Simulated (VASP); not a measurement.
# AlN (P1) in VASP: a series of runs, part 2 of 2

VASP 6.6.1. The steps go on from the part before.

## 5. Single point, PBEsol (the part above a cut slid along it)

File INCAR:

```
SYSTEM = AlN
PREC = Accurate
ENCUT = 600
EDIFF = 1E-6
ISMEAR = 0
SIGMA = 0.05
LREAL = .False.
LASPH = .True.
NELM = 120
ALGO = Normal
ISIF = 2
LWAVE = .False.
LCHARG = .False.
GGA = PS
NBANDS = 26
GGA_COMPAT = .False.
```

File KPOINTS:

```
regular mesh
0
Gamma
  8 8 3
  0 0 0
```

File POSCAR:

```
AlN
1.0
   -3.1137929129      0.0000000000      0.0000000000
   -1.5568964565     -2.6966237647      0.0000000000
   -0.3892241141     -0.6741559412     11.1671109118
Al N
4 4
Direct
    0.3333333333      0.1315070461      0.8073051491
    0.3333333333      0.2430747446      0.3610343548
    0.6666666667      0.6321919272      0.1378989577
    0.6666666667      0.5206242287      0.5841697520
    0.3333333333      0.3120242235      0.0852364394
    0.3333333333      0.2004565249      0.5315072336
    0.6666666667      0.5895737075      0.3083718365
    0.6666666667      0.4780060090      0.7546426307
```

Potentials or basis: VASP PAW PBE potentials, release 64 (Al, N).

Command:

```bash
cat potpaw_PBE.64/Al/POTCAR potpaw_PBE.64/N/POTCAR > POTCAR
mpirun -np 1 vasp_std > vasp.out
```

OUTCAR:

```text
SYSTEM = AlN
   PREC = Accurate
   ENCUT = 600
   EDIFF = 1E-6
   ISMEAR = 0
   LREAL = .False.
   LASPH = .True.
   NELM = 120
   ISIF = 2
   GGA = PS

 ion  position               nearest neighbor table
   1  0.333  0.132  0.807-   8 1.89   8 1.89   8 1.89   4 3.07   4 3.07   4 3.07
   2  0.333  0.243  0.361-   7 1.89   7 1.89   7 1.89   6 1.90   3 3.07   3 3.07   3 3.07   4 3.07
                             4 3.07   4 3.07
   3  0.667  0.632  0.138-   5 1.89   5 1.89   5 1.89   7 1.90   2 3.07   2 3.07   2 3.07
   4  0.667  0.521  0.584-   6 1.89   6 1.89   6 1.89   8 1.90   1 3.07   1 3.07   1 3.07   2 3.07
                             2 3.07   2 3.07
   5  0.333  0.312  0.085-   3 1.89   3 1.89   3 1.89
   6  0.333  0.200  0.532-   4 1.89   4 1.89   4 1.89   2 1.90
   7  0.667  0.590  0.308-   2 1.89   2 1.89   2 1.89   3 1.90
   8  0.667  0.478  0.755-   1 1.89   1 1.89   1 1.89   4 1.90

  LATTYP: Found a base centered monoclinic cell.
 ALAT       =     3.1137929129
 B/A-ratio  =     1.7320508075
 C/A-ratio  =     3.5950401232
 COS(beta)  =    -0.0695402531

  Lattice vectors:

 A1 = (   3.1137929129,   0.0000000000,   0.0000000000)
 A2 = (  -1.5568964564,   2.6966237647,   0.0000000000)
[... 197 lines left out ...]
  band No.  band energies     occupation
      1     -11.1729      2.00000
      2      -9.9603      2.00000
      3      -8.8114      2.00000
      4      -6.8440      2.00000
      5      -1.5287      2.00000
      6       0.6879      2.00000
[... 685 lines left out ...]
     25      14.7783      0.00000
     26      15.3684      0.00000

 [... further k-points ...]

------------------------ aborting loop because EDIFF is reached ----------------------------------------

  FORCE on cell =-STRESS in cart. coord.  units (eV):
  Direction    XX          YY          ZZ          XY          YZ          ZX
  --------------------------------------------------------------------------------------
  -------------------------------------------------------------------------------------
  Total       -0.5910634     -1.1506881     -5.4458228     -0.1234185      0.7970719      0.6653250
  in kB      -10.0993573    -19.6615284    -93.0514557     -2.1088224     13.6193741     11.3682473
  external PRESSURE =     -40.9374471 kB  Pullay stress =       0.0000000 kB

 VOLUME and BASIS-vectors are now :
 -----------------------------------------------------------------------------
  energy-cutoff  :      600.00
  volume of cell :       93.77
      direct lattice vectors                 reciprocal lattice vectors
    -3.113792913  0.000000000  0.000000000    -0.321151736  0.185417041  0.000000000
    -1.556896457 -2.696623765  0.000000000     0.000000000 -0.370834083 -0.022387169
    -0.389224114 -0.674155941 11.167110912     0.000000000  0.000000000  0.089548676

 POSITION                                       TOTAL-FORCE (eV/Angst)
 -----------------------------------------------------------------------------------
     -1.55690     -0.89887      9.01527        -0.113316     -0.231532      0.932335
     -1.55690     -0.89887      4.03171         0.003166      0.005535     -1.216673
     -3.11379     -1.79775      1.53993        -0.019497     -0.003170     -2.221880
     -3.11379     -1.79775      6.52349        -0.009540     -0.003085     -1.175592
     -1.55690     -0.89887      0.95184         0.181945      0.222275      0.165182
     -1.55690     -0.89887      5.93540        -0.001526      0.002923      1.125724
     -3.11379     -1.79775      3.44362         0.014862      0.016871      1.265535
     -3.11379     -1.79775      8.42718        -0.056094     -0.009818      1.125369
 -----------------------------------------------------------------------------------
    total drift:                                0.000303      0.000572     -0.000445

  FREE ENERGIE OF THE ION-ELECTRON SYSTEM (eV)
  ---------------------------------------------------
  free  energy   TOTEN  =       -60.0689311469 eV

  energy  without entropy=      -60.0689311464  energy(sigma->0) =      -60.06893115
```

OSZICAR:

```text
N       E                     dE             d eps       ncg     rms          rms(c)
DAV:   1     0.126173527206E+03    0.12617E+03   -0.15737E+04  5096   0.123E+03
DAV:   2    -0.580185780247E+02   -0.18419E+03   -0.17105E+03  6728   0.245E+02
DAV:   3    -0.702925711992E+02   -0.12274E+02   -0.12188E+02  6914   0.661E+01
DAV:   4    -0.704406561479E+02   -0.14808E+00   -0.14796E+00  6288   0.791E+00
DAV:   5    -0.704432581152E+02   -0.26020E-02   -0.26013E-02  6868   0.104E+00    0.168E+01
DAV:   6    -0.603648908633E+02    0.10078E+02   -0.30477E+01  6654   0.301E+01    0.623E+00
DAV:   7    -0.602063293385E+02    0.15856E+00   -0.16246E+00  6712   0.769E+00    0.414E+00
DAV:   8    -0.600803408668E+02    0.12599E+00   -0.38357E-01  6630   0.414E+00    0.846E-01
DAV:   9    -0.600708996955E+02    0.94412E-02   -0.55895E-02  6792   0.147E+00    0.467E-01
DAV:  10    -0.600690352755E+02    0.18644E-02   -0.44879E-03  6480   0.539E-01    0.258E-01
DAV:  11    -0.600690481111E+02   -0.12836E-04   -0.20341E-03  6432   0.277E-01    0.853E-02
DAV:  12    -0.600689273583E+02    0.12075E-03   -0.24509E-04  7168   0.167E-01    0.238E-02
DAV:  13    -0.600689347077E+02   -0.73495E-05   -0.10117E-04  6024   0.615E-02    0.174E-02
DAV:  14    -0.600689321923E+02    0.25154E-05   -0.31014E-05  6760   0.351E-02    0.719E-03
DAV:  15    -0.600689311581E+02    0.10342E-05   -0.45302E-06  6672   0.169E-02    0.319E-03
DAV:  16    -0.600689311469E+02    0.11216E-07   -0.82618E-07  3192   0.572E-03
   1 F= -.60068931E+02 E0= -.60068931E+02  d E =-.524289E-09
```

It took 11 min on 1 thread of Oxide Virtual Turin-like, shared host; peak memory 0.35 GiB.

What came out:

* Free energy: -60.0689 eV
* Pressure: -4.1 GPa
* Largest force: 2.222 eV/Å
* Band gap on the k mesh: 0.37 eV

Forces in eV/Å, atoms in the order of the input:
```
Al  -0.113 -0.232  0.932
Al   0.003  0.006 -1.217
Al  -0.019 -0.003 -2.222
Al  -0.010 -0.003 -1.176
N    0.182  0.222  0.165
N   -0.002  0.003  1.126
N    0.015  0.017  1.266
N   -0.056 -0.010  1.125
```

Caveat: the cell differs from its parent crystal (the part above a cut slid along it); the stress differs along the axes, from -9 to -1 GPa; semilocal functionals underestimate gaps, and a narrow one can read as zero; the PAW data sets were made with another functional, which shifts forces and pressure a little.

## 6. Summary

| cell | gap on the mesh (eV) | pressure (GPa) | largest force (eV/Å) |
| --- | --- | --- | --- |
| a = 3.114, b = 3.114, c = 11.215 Å, angles 84.7, 87.3, 60.0°, 8 atoms | 0.32 | -4.1 | 2.21 |
| a = 3.114, b = 3.114, c = 11.179 Å, angles 87.3, 88.7, 60.0°, 8 atoms | 0.42 | -4.1 | 2.23 |
| a = 3.114, b = 3.114, c = 11.242 Å, angles 83.4, 86.7, 60.0°, 8 atoms | 0.27 | -4.0 | 2.20 |
| a = 3.114, b = 3.114, c = 11.194 Å, angles 86.0, 88.0, 60.0°, 8 atoms | 0.37 | -4.1 | 2.22 |

Alike in all rows: task single point; level PBEsol; potentials or basis VASP PAW PBE potentials, release 64 (Al, N); no spin polarisation; k mesh 8 × 8 × 3; cutoff (eV) 600; smearing gaussian 0.05 eV.

Caveats: semilocal functionals underestimate gaps, and a narrow one can read as zero; the PAW data sets were made with another functional, which shifts forces and pressure a little; the stress differs along the axes, from -9 to -1 GPa (at least some runs); the stress differs along the axes, from -10 to -1 GPa (at least some runs); the stress differs along the axes, from -8 to -1 GPa (at least some runs).

Total energies depend on the potentials used, so only differences within one code and one set of settings carry meaning.
